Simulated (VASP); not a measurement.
Input of a VASP 6.6.1 run:

Contents of INCAR:

```
  PREC = Accurate
  ENCUT = 600
  EDIFF = 1E-7
  ISMEAR = 0
  SIGMA = 0.2
  LREAL = F
  LASPH = T
  NELM = 120
  ALGO = Normal
  ISIF = 3
  LWAVE = F
  LCHARG = F
  GGA = PE
  IBRION = 2
  NSW = 36
  EDIFFG = -0.08
  GGA_COMPAT = F
  NELMIN = 4
```

KPOINTS

```
Automatic mesh
0
Gamma
  6 6 4
```

POSCAR

```
Be2H3O
1.0
    2.8942777300      0.0000000000      0.0000000000
    0.0000000000      2.8942777300      0.0000000000
    0.0000000000      0.0000000000      4.8144457400
Be H O
2 3 1
Direct
    0.5000000000      0.0000000000      0.2671410100
    0.0000000000      0.5000000000      0.7328589900
    0.0000000000      0.0000000000      0.0000000000
    0.5000000000      0.0000000000      0.6756250300
    0.0000000000      0.5000000000      0.3243749700
    0.5000000000      0.5000000000      0.0000000000
```

Potentials or basis: VASP PAW PBE potentials, release 64 (Be, H, O).

Launch:

```console
$ cat potpaw_PBE.64/Be/POTCAR potpaw_PBE.64/H/POTCAR potpaw_PBE.64/O/POTCAR > POTCAR
$ mpirun -np 1 vasp_std > vasp.out
```

Q: Estimate the space group after relaxing (to 0.1 Å).

A: P-4m2 (No. 115).

Q: What does it give for the relaxed volume?

A: 6.98 Å³/atom.

Q: Estimate the band gap on the k mesh.

A: Zero (an odd number of electrons rules out a gap without spin polarisation).

Q: Estimate the relaxed cell.

A: a = 3.106 Å, b = 3.106 Å, c = 4.341 Å, α = 90.00°, β = 90.00°, γ = 90.00°.

Stress tensor (GPa, compression positive):
```
-1.65  0.00  0.00
 0.00 -1.65  0.00
 0.00  0.00  0.42
```

Caveat: the k points lie up to 0.36 Å⁻¹ apart in the final cell, too coarse for converged energies and pressures of a metal; an odd number of electrons without spin polarisation forces a metal; a magnetic or distorted state may lie lower.

The PBE cell relaxation behind this (6 atoms in its input) took 2 min of wall time on one MPI rank of Intel Xeon (Emerald Rapids). The host was shared with other jobs, which can slow a run.
